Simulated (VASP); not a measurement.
# CdF2 (Fm-3m) in VASP: further runs

Aim: see how the results for CdF2 move with the level of theory and the settings. Levels: PBE, PBEsol, LDA, r2SCAN. Tasks: single point.

Program: VASP 6.6.1. These are calculated values, not measurements. Logs are shortened: lines on timing, memory, paths and dates and some standing lists are left out, and cuts for length are marked.

## (1) The cell of the first run

Symmetry: Fm-3m, No. 225, cubic system. The conventional cell has a = 5.365 Å, b = 5.365 Å, c = 5.365 Å, α = 90.00°, β = 90.00°, γ = 90.00°. Cd (site symmetry m-3m) has 8 F at 2.32 Å within 3.1 Å. F (site symmetry -43m) has 4 Cd at 2.32 Å and 6 F at 2.68 Å within 3.1 Å.

## (2) Single point, PBE

The input, INCAR:

```
  PREC = Accurate
  ENCUT = 600
  EDIFF = 1E-6
  ISMEAR = 0
  SIGMA = 0.01
  LREAL = False
  LASPH = True
  NELM = 120
  ALGO = Normal
  ISIF = 2
  LWAVE = False
  LCHARG = True
  GGA = PE
  LELF = True
  LVHAR = True
  NBANDS = 20
  GGA_COMPAT = False
```

The input, KPOINTS:

```
Automatic mesh
0
Gamma
  4 4 4
```

The input, POSCAR:

```
CdF2
1.0
    0.0000000000      2.6825809990      2.6825809990
    2.6825809990      0.0000000000      2.6825809990
    2.6825809990      2.6825809990      0.0000000000
Cd F
1 2
Direct
    0.0000000000      0.0000000000      0.0000000000
    0.2500000000      0.2500000000      0.2500000000
    0.7500000000      0.7500000000      0.7500000000
```

Potentials or basis: VASP PAW PBE potentials, release 64 (Cd, F).

Launch:

```sh
$ cat potpaw_PBE.64/Cd/POTCAR potpaw_PBE.64/F/POTCAR > POTCAR
$ mpirun -np 1 vasp_std > vasp.out
```

OUTCAR:

```text
PREC = Accurate
   ENCUT = 600
   EDIFF = 1E-6
   ISMEAR = 0
   LREAL = False
   LASPH = True
   NELM = 120
   ISIF = 2
   GGA = PE

 ion  position               nearest neighbor table
   1  0.000  0.000  0.000-   3 2.32   3 2.32   3 2.32   2 2.32   3 2.32   2 2.32   2 2.32   2 2.32

   2  0.250  0.250  0.250-   1 2.32   1 2.32   1 2.32   1 2.32
   3  0.750  0.750  0.750-   1 2.32   1 2.32   1 2.32   1 2.32

  LATTYP: Found a face centered cubic cell.
 ALAT       =     5.3651619980

  Lattice vectors:

 A1 = (   0.0000000000,   2.6825809990,   2.6825809990)
 A2 = (   2.6825809990,   0.0000000000,   2.6825809990)
 A3 = (   2.6825809990,   2.6825809990,   0.0000000000)

Analysis of symmetry for initial positions (statically):
=====================================================================
 Subroutine PRICEL returns:
 Original cell was already a primitive cell.

 Routine SETGRP: Setting up the symmetry group for a
 face centered cubic supercell.

 Subroutine GETGRP returns: Found 48 space group operations
[... 9 lines left out ...]

 Routine SETGRP: Setting up the symmetry group for a
 face centered cubic supercell.

 Subroutine GETGRP returns: Found 48 space group operations
[... 11 lines left out ...]
                                     Primitive cell

  volume of cell :      38.6090

  direct lattice vectors                    reciprocal lattice vectors
     0.000000000  2.682580999  2.682580999    -0.186387662  0.186387662  0.186387662
     2.682580999  0.000000000  2.682580999     0.186387662 -0.186387662  0.186387662
     2.682580999  2.682580999  0.000000000     0.186387662  0.186387662 -0.186387662

  length of vectors
     3.793742431  3.793742431  3.793742431     0.322832900  0.322832900  0.322832900

  position of ions in fractional coordinates (direct lattice)
     0.000000000  0.000000000  0.000000000
     0.250000000  0.250000000  0.250000000
     0.750000000  0.750000000  0.750000000

  ion indices of the primitive-cell ions
   primitive index   ion index
                 1           1
                 2           2
                 3           3

----------------------------------------------------------------------------------------

 KPOINTS: Automatic mesh

Automatic generation of k-mesh.
 Grid dimensions read from file:
 generate k-points for:    4    4    4

 Generating k-lattice:

  Cartesian coordinates                     Fractional coordinates (reciprocal lattice)
    -0.046596915  0.046596915  0.046596915     0.250000000  0.000000000  0.000000000
     0.046596915 -0.046596915  0.046596915     0.000000000  0.250000000  0.000000000
     0.046596915  0.046596915 -0.046596915     0.000000000  0.000000000  0.250000000

  Length of vectors
     0.080708225  0.080708225  0.080708225

  Shift w.r.t. Gamma in fractional coordinates (k-lattice)
     0.000000000  0.000000000  0.000000000

 Subroutine IBZKPT returns following result:
 ===========================================

 Found      8 irreducible k-points:

 Following reciprocal coordinates:
            Coordinates               Weight
  0.000000  0.000000  0.000000      1.000000
  0.250000  0.000000  0.000000      8.000000
  0.500000  0.000000  0.000000      4.000000
  0.250000  0.250000  0.000000      6.000000
  0.500000  0.250000  0.000000     24.000000
 -0.250000  0.250000  0.000000     12.000000
  0.500000  0.500000  0.000000      3.000000
 -0.250000  0.500000  0.250000      6.000000
   k-points           NKPTS =      8   k-points in BZ     NKDIM =      8   number of bands    NBANDS=     20
   number of dos      NEDOS =    301   number of ions     NIONS =      3
   total plane-waves  NPLWV =  27000
   dimension x,y,z NGX =    30 NGY =   30 NGZ =   30
   dimension x,y,z NGXF=    60 NGYF=   60 NGZF=   60
   ions per type =               1   2
   NGX,Y,Z   is equivalent  to a cutoff of  13.15, 13.15, 13.15 a.u.
   NGXF,Y,Z  is equivalent  to a cutoff of  26.29, 26.29, 26.29 a.u.
 SYSTEM =  unknown system
   PREC   = accura    normal or accurate (medium, high low for compatibility)
   ISTART =      0    job   : 0-new  1-cont  2-samecut
   ICHARG =      2    charge: 1-file 2-atom 10-const
   ISPIN  =      1    spin polarized calculation?
   LNONCOLLINEAR =      F non collinear calculations
   LSORBIT =      F    spin-orbit coupling
   LASPH  =      T    aspherical Exc in radial PAW
   ENCUT  =  600.0 eV  44.10 Ry    6.64 a.u.   7.58  7.58  7.58*2*pi/ulx,y,z
   NELM   =    120;   NELMIN=  2; NELMDL= -5     # of ELM steps
   EDIFF  = 0.1E-05   stopping-criterion for ELM
   LREAL  =      F    real-space projection
   EDIFFG = 0.1E-04   stopping-criterion for IOM
   NSW    =      0    number of steps for IOM
   IBRION =     -1    ionic relax: 0-MD 1-quasi-New 2-CG
   NFREE  =      0    steps in history (QN), initial steepest desc. (CG)
   ISIF   =      2    stress and relaxation
   ISYM   =      2    0-nonsym 1-usesym 2-fastsym
   POTIM  = 0.5000    time-step for ionic-motion
   TEBEG  =    0.0;   TEEND  =   0.0 temperature during run
   PSTRESS=    0.0 pullay stress
   NELECT =      26.0000    total number of electrons
   NUPDOWN=      -1.0000    fix difference up-down
   EMIN   =  10.00;   EMAX   =-10.00  energy-range for DOS
   EFERMI =   0.00;   METHOD = LEGACY
   ISMEAR =     0;   SIGMA  =   0.01  broadening in eV -4-tet -1-fermi 0-gaus
   EFERMI_NEDOS =   21; number of points for ismear=-14 and -15
   IALGO  =     38    algorithm
   IMIX   =      4    mixing-type and parameters
     AMIX     =   0.40;   BMIX     =  1.00
     AMIX_MAG =   1.60;   BMIX_MAG =  1.00
  volume/ion in A,a.u.               =      12.87        86.85
  Fermi-wavevector in a.u.,A,eV,Ry     =   1.434949  2.711660 28.015462  2.059078
  Thomas-Fermi vector in A             =   2.554301
   LORBIT       =      0    0 simple, 1 ext, 2 COOP (PROOUT), +10 PAW based schemes
   GGA     = PE    functional components
   LHFCALC =     F    Hartree Fock is set to
   AEXX    =    0.0000 exact exchange contribution
   IVDW    =     0    specifies the selected vdW correction
   LEPSILON=     F    determine dielectric tensor
   LRPA    =     F    only Hartree local field effects (RPA)
 non-spin polarized calculation
 Gauss-broadening in eV      SIGMA  =   0.01
  energy-cutoff  :      600.00
  volume of cell :       38.61
 maximum number of plane-waves:      1308
   NGX = 15   NGY = 15   NGZ = 15

 number of electron      25.9999981 magnetization

 Free energy of the ion-electron system (eV)
  ---------------------------------------------------
  ext. energy  EPLUGINS =         0.00000000
  ---------------------------------------------------
  free energy    TOTEN  =       -10.83978441 eV

  energy without entropy =      -10.83978441  energy(sigma->0) =      -10.83978441

 E-fermi :  -1.1197     XC(G=0): -10.4810

 val. band max:       -1.2157713539   @ k =  -0.2500   0.5000   0.2500
 cond. band min:       1.8985282005   @ k =   0.0000   0.0000   0.0000
 fundamental gap:      3.1142995544
 Fermi energy:        -1.1196753760

 k-point     1 :       0.0000    0.0000    0.0000
  band No.  band energies     occupation
      1     -22.0932      2.00000
      2     -20.9516      2.00000
      3      -6.8721      2.00000
      4      -6.8721      2.00000
      5      -6.8721      2.00000
      6      -5.6079      2.00000
[... 12 lines left out ...]
     19      18.7765      0.00000
     20      18.7765      0.00000

 k-point     2 :       0.2500    0.0000    0.0000
  band No.  band energies     occupation
      1     -21.9028      2.00000
      2     -21.1220      2.00000
      3      -6.6706      2.00000
      4      -6.6706      2.00000
      5      -6.2402      2.00000
      6      -5.6434      2.00000
[... 12 lines left out ...]
     19      17.7125      0.00000
     20      18.5043      0.00000

 k-point     3 :       0.5000    0.0000    0.0000
  band No.  band energies     occupation
      1     -21.5383      2.00000
      2     -21.4600      2.00000
      3      -6.5189      2.00000
      4      -6.5189      2.00000
      5      -5.5347      2.00000
      6      -5.5347      2.00000
[... 12 lines left out ...]
     19      17.0609      0.00000
     20      17.6577      0.00000

 k-point     4 :       0.2500    0.2500    0.0000
  band No.  band energies     occupation
      1     -21.8592      2.00000
      2     -21.1501      2.00000
      3      -6.5195      2.00000
      4      -6.5195      2.00000
      5      -6.1162      2.00000
      6      -5.9984      2.00000
[... 12 lines left out ...]
     19      19.3508      0.00000
     20      20.2273      0.00000

 k-point     5 :       0.5000    0.2500    0.0000
  band No.  band energies     occupation
      1     -21.5977      2.00000
      2     -21.3742      2.00000
      3      -6.3995      2.00000
      4      -6.2395      2.00000
      5      -5.8838      2.00000
      6      -5.5532      2.00000
[... 12 lines left out ...]
     19      18.8025      0.00000
     20      20.2806      0.00000

 k-point     6 :      -0.2500    0.2500    0.0000
  band No.  band energies     occupation
      1     -21.6727      2.00000
      2     -21.3171      2.00000
      3      -6.4837      2.00000
      4      -6.3433      2.00000
      5      -5.7975      2.00000
      6      -5.6721      2.00000
[... 12 lines left out ...]
     19      17.0329      0.00000
     20      21.0400      0.00000

 k-point     7 :       0.5000    0.5000    0.0000
  band No.  band energies     occupation
      1     -21.6092      2.00000
      2     -21.3376      2.00000
      3      -6.6701      2.00000
      4      -5.8739      2.00000
      5      -5.8739      2.00000
      6      -5.4879      2.00000
[... 12 lines left out ...]
     19      18.3702      0.00000
     20      20.2882      0.00000

 k-point     8 :      -0.2500    0.5000    0.2500
  band No.  band energies     occupation
      1     -21.4760      2.00000
      2     -21.4760      2.00000
      3      -6.2801      2.00000
      4      -5.9119      2.00000
      5      -5.8680      2.00000
      6      -5.7172      2.00000
[... 12 lines left out ...]
     19      18.1567      0.00000
     20      20.2378      0.00000

------------------------ aborting loop because EDIFF is reached ----------------------------------------

  FORCE on cell =-STRESS in cart. coord.  units (eV):
  Direction    XX          YY          ZZ          XY          YZ          ZX
  --------------------------------------------------------------------------------------
  -------------------------------------------------------------------------------------
  Total        1.8413578      1.8413578      1.8413578      0.0000000      0.0000000     -0.0000000
  in kB       76.4117661     76.4117661     76.4117661      0.0000000      0.0000000     -0.0000000
  external PRESSURE =      76.4117661 kB  Pullay stress =       0.0000000 kB

 VOLUME and BASIS-vectors are now :
 -----------------------------------------------------------------------------
  energy-cutoff  :      600.00
  volume of cell :       38.61
      direct lattice vectors                 reciprocal lattice vectors
     0.000000000  2.682580999  2.682580999    -0.186387662  0.186387662  0.186387662
     2.682580999  0.000000000  2.682580999     0.186387662 -0.186387662  0.186387662
     2.682580999  2.682580999  0.000000000     0.186387662  0.186387662 -0.186387662

 POSITION                                       TOTAL-FORCE (eV/Angst)
 -----------------------------------------------------------------------------------
      0.00000      0.00000      0.00000        -0.000000     -0.000000      0.000000
      1.34129      1.34129      1.34129         0.000000     -0.000000      0.000000
      4.02387      4.02387      4.02387        -0.000000      0.000000     -0.000000
 -----------------------------------------------------------------------------------
    total drift:                                0.000000     -0.000000      0.000000

  FREE ENERGIE OF THE ION-ELECTRON SYSTEM (eV)
  ---------------------------------------------------
  free  energy   TOTEN  =       -10.8397844084 eV

  energy  without entropy=      -10.8397844084  energy(sigma->0) =      -10.83978441
```

Wall time 16 s (1 thread of Intel Xeon 8259CL, shared host); peak memory 0.17 GiB.

What came out:

- Free energy: -10.8398 eV
- Pressure: 7.6 GPa
- Band gap on the k mesh: 3.11 eV, indirect (least direct gap 3.60 eV)

Caveat: the k points lie up to 0.51 Å⁻¹ apart. PBE gaps usually lie below the measured ones, often by a third to a half.

## (3) Single point, PBEsol

The input, INCAR:

```
SYSTEM = CdF2
  PREC = Accurate
  ENCUT = 600
  EDIFF = 1E-6
  ISMEAR = 0
  SIGMA = 0.01
  LREAL = .False.
  LASPH = .True.
  NELM = 120
  ALGO = Normal
  ISIF = 2
  LWAVE = .False.
  LCHARG = .False.
  GGA = PS
  NBANDS = 20
  GGA_COMPAT = .False.
```

The input, KPOINTS:

```
Automatic mesh
0
Gamma
  4 4 4
  0 0 0
```

POSCAR is that of step 2.

Potentials or basis: VASP PAW PBE potentials, release 64 (Cd, F).

Launch:

```sh
$ cat potpaw_PBE.64/Cd/POTCAR potpaw_PBE.64/F/POTCAR > POTCAR
$ mpirun -np 1 vasp_std > vasp.out
```

It took 14 s on 1 thread of Intel Xeon 8259CL, shared host; peak memory 0.16 GiB.

Results (log left out):

* Free energy: -11.5912 eV
* Pressure: 1.9 GPa
* Band gap on the k mesh: 2.95 eV, indirect (least direct gap 3.42 eV)

Levels at points of the mesh, in eV from the valence-band top:
```csv
k point,band 10,band 11,band 12,band 13,band 14,band 15,band 16,band 17
"(0.00, 0.00, 0.00)",-1.03,-0.47,-0.47,-0.47,2.95,12.56,12.56,12.56
"(0.50, 0.00, 0.00)",-1.93,-1.93,-0.38,-0.38,7.15,9.01,14.42,14.42
"(0.50, 0.50, 0.00)",-3.09,-0.54,-0.09,-0.09,7.98,9.53,11.71,14.22
```

Caveat: the k points lie up to 0.51 Å⁻¹ apart; the PAW data sets were made with another functional, which shifts forces and pressure a little. A k mesh can miss the band edges.

## (4) Single point, LDA

The input, INCAR:

```
SYSTEM = CdF2
PREC     = Accurate       ! precision mode
ENCUT    = 600            ! plane-wave cutoff, eV
EDIFF    = 1E-6           ! SCF threshold, eV
ISMEAR   = 0              ! smearing method
SIGMA    = 0.01           ! smearing width, eV
LREAL    = .FALSE.        ! projectors in reciprocal space
LASPH    = .TRUE.         ! aspherical terms in the spheres
NELM     = 120            ! most SCF steps
ALGO     = Normal         ! electronic algorithm
ISIF     = 2              ! what is computed and relaxed
LWAVE    = .FALSE.        ! write WAVECAR
LCHARG   = .TRUE.         ! write CHGCAR
LELF     = .TRUE.         ! ELF
LVHAR    = .TRUE.       
NBANDS   = 20             ! bands
GGA_COMPAT= .FALSE.
```

The input, KPOINTS:

```
Automatic mesh
0
G
  4 4 4
  0 0 0
```

POSCAR is that of step 3.

Potentials or basis: VASP PAW LDA potentials, release 64 (Cd, F).

Launch:

```sh
$ cat potpaw_LDA.64/Cd/POTCAR potpaw_LDA.64/F/POTCAR > POTCAR
$ mpirun -np 1 vasp_std > vasp.out
```

It took 13 s on 1 thread of Intel Xeon 8259CL, shared host; peak memory 0.15 GiB.

The run converged. Its results:

| Property | Result |
| --- | --- |
| Free energy | -12.7300 eV |
| Pressure | -3.6 GPa |
| Band gap on the k mesh | 2.84 eV, indirect (least direct gap 3.31 eV) |

Levels at points of the mesh, in eV from the valence-band top:
```tsv
k point	band 11	band 12	band 13	band 14	band 15	band 16
(0.00, 0.00, 0.00)	-0.46	-0.46	-0.46	2.84	12.37	12.37
(0.50, 0.00, 0.00)	-1.95	-0.38	-0.38	7.04	8.83	14.25
(0.50, 0.50, 0.00)	-0.54	-0.09	-0.09	7.86	9.41	11.48
```

Caveat: the k points lie up to 0.51 Å⁻¹ apart.

## (5) Single point, r2SCAN

POSCAR is that of step 4.

The input, INCAR.step1:

```
SYSTEM = CdF2
PREC = Accurate
ENCUT = 660
ISMEAR = 0
SIGMA = 0.01
LREAL = .FALSE.
LASPH = .TRUE.
NELM = 120
NBANDS = 20
GGA = PE
ALGO = Normal
EDIFF = 1E-5
LWAVE = .TRUE.
LCHARG = .FALSE.
GGA_COMPAT = .FALSE.
```

The input, INCAR.step2:

```
SYSTEM = CdF2
PREC = Accurate
ENCUT = 660
EDIFF = 1E-6
ISMEAR = 0
SIGMA = 0.01
LREAL = .FALSE.
LASPH = .TRUE.
NELM = 120
ALGO = Normal
ISIF = 2
LWAVE = .FALSE.
LCHARG = .FALSE.
METAGGA = R2SCAN
LMIXTAU = .TRUE.
NBANDS = 20
ISTART = 1
GGA_COMPAT = .FALSE.
```

KPOINTS is that of step 4.

Potentials or basis: VASP PAW PBE potentials, release 64 (Cd, F).

Launch:

```sh
$ cat potpaw_PBE.64/Cd/POTCAR potpaw_PBE.64/F/POTCAR > POTCAR
$ cp INCAR.step1 INCAR
$ mpirun -np 1 vasp_std > vasp.out
$ cp INCAR.step2 INCAR
$ mpirun -np 1 vasp_std > vasp.out
```

OUTCAR:

```text
SYSTEM = CdF2
   PREC = Accurate
   ENCUT = 660
   EDIFF = 1E-6
   ISMEAR = 0
   LREAL = .FALSE.
   LASPH = .TRUE.
   NELM = 120
   ISIF = 2
   METAGGA = R2SCAN
   ISTART = 1

 ion  position               nearest neighbor table
   1  0.000  0.000  0.000-   3 2.32   3 2.32   3 2.32   2 2.32   3 2.32   2 2.32   2 2.32   2 2.32

   2  0.250  0.250  0.250-   1 2.32   1 2.32   1 2.32   1 2.32
   3  0.750  0.750  0.750-   1 2.32   1 2.32   1 2.32   1 2.32

  LATTYP: Found a face centered cubic cell.
 ALAT       =     5.3651619980
[... 358 lines left out ...]

  FORCE on cell =-STRESS in cart. coord.  units (eV):
  Direction    XX          YY          ZZ          XY          YZ          ZX
  --------------------------------------------------------------------------------------
  -------------------------------------------------------------------------------------
  Total        0.5600559      0.5600559      0.5600559      0.0000000     -0.0000000      0.0000000
  in kB       23.2409251     23.2409251     23.2409251      0.0000000     -0.0000000      0.0000000
  external PRESSURE =      23.2409251 kB  Pullay stress =       0.0000000 kB

 VOLUME and BASIS-vectors are now :
 -----------------------------------------------------------------------------
  energy-cutoff  :      660.00
  volume of cell :       38.61
      direct lattice vectors                 reciprocal lattice vectors
     0.000000000  2.682580999  2.682580999    -0.186387662  0.186387662  0.186387662
     2.682580999  0.000000000  2.682580999     0.186387662 -0.186387662  0.186387662
     2.682580999  2.682580999  0.000000000     0.186387662  0.186387662 -0.186387662

 POSITION                                       TOTAL-FORCE (eV/Angst)
 -----------------------------------------------------------------------------------
      0.00000      0.00000      0.00000        -0.000000     -0.000000     -0.000000
      1.34129      1.34129      1.34129         0.000000      0.000000      0.000000
      4.02387      4.02387      4.02387        -0.000000     -0.000000     -0.000000
 -----------------------------------------------------------------------------------
    total drift:                                0.000000     -0.000000      0.000000

  FREE ENERGIE OF THE ION-ELECTRON SYSTEM (eV)
  ---------------------------------------------------
  free  energy   TOTEN  =       -33.7208497758 eV

  energy  without entropy=      -33.7208497758  energy(sigma->0) =      -33.72084978
```

OSZICAR.step1:

```text
N       E                     dE             d eps       ncg     rms          rms(c)
DAV:   1     0.223359773527E+03    0.22336E+03   -0.17811E+04   320   0.159E+03
DAV:   2    -0.310766809894E+01   -0.22647E+03   -0.21749E+03   340   0.378E+02
DAV:   3    -0.124839864944E+02   -0.93763E+01   -0.93500E+01   372   0.835E+01
DAV:   4    -0.125293175814E+02   -0.45331E-01   -0.45328E-01   340   0.577E+00
DAV:   5    -0.125294826463E+02   -0.16506E-03   -0.16506E-03   372   0.321E-01    0.104E+01
DAV:   6    -0.108149075304E+02    0.17146E+01   -0.39019E+00   392   0.363E+01    0.761E+00
DAV:   7    -0.108567800253E+02   -0.41872E-01   -0.86144E-01   328   0.842E+00    0.434E+00
DAV:   8    -0.108499642497E+02    0.68158E-02   -0.12812E-01   324   0.346E+00    0.683E-01
DAV:   9    -0.108419729764E+02    0.79913E-02   -0.31115E-02   372   0.220E+00    0.884E-02
DAV:  10    -0.108425449121E+02   -0.57194E-03   -0.28144E-03   324   0.562E-01    0.114E-01
DAV:  11    -0.108426379909E+02   -0.93079E-04   -0.10047E-04   332   0.997E-02    0.362E-02
DAV:  12    -0.108426588182E+02   -0.20827E-04   -0.33496E-05   304   0.518E-02    0.189E-02
DAV:  13    -0.108426606682E+02   -0.18499E-05   -0.52447E-06   272   0.187E-02
   1 F= -.10842661E+02 E0= -.10842661E+02  d E =-.900432E-45
```

Run time: 59 s. Hardware: 1 thread of Intel Xeon 8259CL, shared host; peak memory 0.19 GiB.

What came out:

```yaml
Free_energy: -33.7208 eV
Pressure: 2.3 GPa
Band_gap_on_the_k_mesh: 3.80 eV, indirect (least direct gap 4.29 eV)
```

Caveat: the k points lie up to 0.51 Å⁻¹ apart; the PAW data sets were made with another functional, which shifts forces and pressure a little. A k mesh can miss the band edges.

[end of part 1 of 2]
